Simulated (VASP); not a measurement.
Ag, 1 atom in the cell. The structure is cubic, space group Im-3m (No. 229). The conventional cell has a = 3.226 Å, b = 3.226 Å, c = 3.226 Å, α = 90.00°, β = 90.00°, γ = 90.00°. Within 3.7 Å of Ag (site symmetry m-3m) lie 14 Ag at 2.79 to 3.23 Å. This isn't the form of Ag at room conditions, which is fcc.

| Quantity | Value |
| --- | --- |
| Program | VASP 6.6.1 |
| Task | single point |
| Functional | PBEsol |
| Potentials or basis | VASP PAW PBE potentials, release 64 (Ag) |
| Cutoff | 500 eV |
| k mesh | 18 × 18 × 18 |
| Occupations | gaussian, width 0.1 eV |
| Spin | no spin polarisation |
| Dipole correction | no |
| Further INCAR settings | ALGO = Normal; EDIFF = 1e-06; NBANDS = 12 |

Potentials or basis: VASP PAW PBE potentials, release 64 (Ag).

Launch:

```bash
$ cat potpaw_PBE.64/Ag/POTCAR > POTCAR
$ mpirun -np 1 vasp_std > vasp.out
```

Hardware: 1 thread of Intel Xeon 8481C (shared host).

Q: Estimate the wall time of this run.

A: Wall time 17 s on 1 thread of Intel Xeon 8481C, on a shared host, peak memory 0.15 GiB. Counts: scf iterations 11, k points 195.
